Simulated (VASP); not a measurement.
Set up this calculation in VASP 6.6.1, as the native input.

* Task: relaxation of the atoms
* Functional: PBEsol
* Potentials or basis: VASP PAW PBE potentials, release 64 (Si)
* Cutoff: 520 eV
* k mesh: 8 × 6 × 1
* Occupations: gaussian, width 0.05 eV
* Spin: no spin polarisation
* Dipole correction: yes
* Atoms held fixed (from 0): [0, 1, 2, 3]
* Further INCAR settings: ALGO = Normal; EDIFF = 1e-06; IBRION = 2; EDIFFG = -0.03; NSW = 90

The structure of Si lies in POSCAR:

```
Si
1.0
    3.8417168286      0.0000000000      0.0000000000
    0.0000000000      5.4330080418      0.0000000000
    0.0000000000      0.0000000000     22.7625752429
Si
8
Selective dynamics
Direct
    0.5000000000      0.0000000000      0.3734199628  F F F
    0.0000000000      0.2500000000      0.3734199628  F F F
    0.0000000000      0.5000000000      0.4578066543  F F F
    0.5000000000      0.7500000000      0.4578066543  F F F
    0.5000000000      0.0000000000      0.5421933457  T T T
    0.0000000000      0.2500000000      0.5421933457  T T T
    0.0000000000      0.5000000000      0.6265800372  T T T
    0.5000000000      0.7500000000      0.6265800372  T T T
```

One way to write it, as run:

INCAR

```
SYSTEM = Si
ALGO = Normal
DIPOL = 0.5 0.5 0.500
EDIFF = 1E-6
EDIFFG = -0.03
ENCUT = 520
GGA = PS
IBRION = 2
IDIPOL = 3
ISIF = 2
ISMEAR = 0
KPAR = 4
LASPH = .TRUE.
LCHARG = .FALSE.
LDIPOL = .TRUE.
LREAL = .FALSE.
LWAVE = .FALSE.
NELM = 100
NSW = 90
PREC = Accurate
SIGMA = 0.05
```

KPOINTS

```
k-points
0
G
  8 6 1
  0 0 0
```

Potentials or basis: VASP PAW PBE potentials, release 64 (Si).

The run is started by

```bash
$ cat potpaw_PBE.64/Si/POTCAR > POTCAR
$ mpirun -np 4 vasp_std > vasp.out
```

It gave:

```yaml
Energy_gained_by_relaxing: 6.6 meV/atom
Ionic_steps: 13
Band_gap_on_the_k_mesh: zero (bands 16 and 17 overlap by 0.29 eV)
```

Wall time 4.7 min on 4 MPI ranks on Intel(R) Xeon(R) 6975P-C (Granite Rapids) (shared host), peak memory 0.61 GiB a rank.
